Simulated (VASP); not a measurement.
The system is Mn2As2H.

```
As Mn H
1.0
     1.99158    3.44951    0.00000
    -1.99158    3.44951    0.00000
     0.00000    0.00000    6.56382
As Mn H
2 2 1
Direct
  0.33330 0.33340 0.26000
  0.66670 0.66660 0.74000
  0.33330 0.33340 0.62000
  0.66670 0.66660 0.38000
  0.00000 0.00000 0.00000
```

- Program: VASP 6.6.1
- Task: relaxation of cell and atoms
- Functional: PBE
- Potentials or basis: VASP PAW PBE potentials, release 64 (As, Mn_pv, H)
- Cutoff: 600 eV
- k mesh: 5 × 5 × 3
- Occupations: fermi-dirac, width 0.1255 eV
- Spin: no spin polarisation

At the start: pressure -9.5 GPa; volume 18.04 Å³/atom.

Q: How do energy, volume and symmetry change on relaxing?

A: Over 18 steps the energy falls by 305.6 meV/atom and the volume is 13.92 Å³/atom (-22.8 %); space group P-3m1 (No. 164, to 0.1 Å) before and after.

The path:
```
step  energy change (eV)  largest force (eV/Å)  pressure (GPa)  volume (Å³)
   1              0.0000                0.3795           -9.48        90.19
   2             -0.3862                1.9841            4.56        76.92
   3             -0.4111                1.5469            1.11        79.22
   4             -0.6469                1.1084            1.14        76.42
   5             -0.8387                2.0511            2.52        71.61
   6             -1.0619                1.9449            0.13        71.22
   7             -1.4099                0.9062           -4.95        70.01
   8             -1.4119                0.7919           -4.67        70.14
   9             -1.4732                0.5540            0.44        67.50
  10             -1.4761                0.5956           -0.56        67.93
  11             -1.4940                0.4212            0.14        67.88
  12             -1.5083                0.2031            1.40        67.79
  13             -1.5195                0.1668            0.32        68.65
  14             -1.5244                0.1268           -0.86        69.67
  15             -1.5274                0.0524            0.16        69.51
  16             -1.5274                0.0292            0.05        69.53
  17             -1.5277                0.0155           -0.01        69.55
  18             -1.5278                0.0034           -0.07        69.58
```

Final structure:
```
As Mn H
1.0
     1.69489    2.93563    0.00000
    -1.69321    2.93466    0.00044
    -0.00077    0.00045    6.99710
As Mn H
2 2 1
Cartesian
  -0.0001 1.9572 1.5015
  0.0010 3.9136 5.4961
  0.0000 1.9571 4.0554
  0.0009 3.9136 2.9422
  -1.6932 2.9347 0.0004
```

Caveat: the k points lie up to 0.43 Å⁻¹ apart in the final cell, too coarse for converged energies and pressures of a metal; the volume moved by over 15 % at a fixed basis, so the end points are rough; the run has no spin polarisation.

The PBE cell relaxation behind this (5 atoms in its input) took 20 min of wall time on one MPI rank of AMD EPYC 7R43 (Zen 3). Command: `mpirun -np 1 vasp_std > vasp.out`. The host was shared with other jobs.
